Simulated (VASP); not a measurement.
A run of VASP 6.6.1 is set up as follows.

File INCAR:

```
PREC     = Accurate       # precision mode
ENCUT    = 500            # plane-wave cutoff, eV
EDIFF    = 1E-7           # SCF threshold, eV
ISMEAR   = 0              # smearing method
SIGMA    = 0.01           # smearing width, eV
LREAL    = False          # projectors in reciprocal space
LASPH    = True           # aspherical terms in the spheres
NELM     = 120            # most SCF steps
ALGO     = Normal         # electronic algorithm
ISIF     = 3              # what is computed and relaxed
LWAVE    = False          # write WAVECAR
LCHARG   = False          # write CHGCAR
GGA      = PS             # functional
IVDW     = 12             # dispersion correction
IBRION   = 2              # ionic algorithm
NSW      = 70             # ionic steps
EDIFFG   = -0.004         # ionic threshold
PSTRESS  = 75.0         
GGA_COMPAT= False        
NELMIN   = 4
```

Contents of KPOINTS:

```
regular mesh
0
Gamma
  10 10 10
```

The input POSCAR:

```
InAs
1.0
    0.0000000000      2.9150470971      2.9150470971
    2.9150470971      0.0000000000      2.9150470971
    2.9150470971      2.9150470971      0.0000000000
In As
1 1
Direct
    0.0000000000      0.0000000000      0.0000000000
    0.2500000000      0.2500000000      0.2500000000
```

Potentials or basis: VASP PAW PBE potentials, release 64 (In_d, As).

Launch:

```sh
$ cat potpaw_PBE.64/In_d/POTCAR potpaw_PBE.64/As/POTCAR > POTCAR
$ mpirun -np 1 vasp_std > vasp.out
```

Problem. Predict the relaxed cell.

Solution. a = 4.125 Å, b = 4.125 Å, c = 4.125 Å, α = 60.00°, β = 60.00°, γ = 60.00°.

Problem. What does it give for the relaxed volume?

Solution. 24.81 Å³/atom.

Final structure:
```
In As
1.0
     0.00000    2.91672    2.91672
     2.91672    0.00000    2.91672
     2.91672    2.91672    0.00000
In As
1 1
Direct
  0.00000 0.00000 0.00000
  0.25000 0.25000 0.25000
```

Caveat: the cell is relaxed towards a set pressure, so the run minimises the enthalpy, not the energy; the PAW data sets were made with another functional, which shifts forces and pressure a little.

The PBEsol+D3(BJ) cell relaxation behind this (2 atoms in its input) took 81 s of wall time on one MPI rank of Intel Xeon (Emerald Rapids). The host was shared with other jobs.
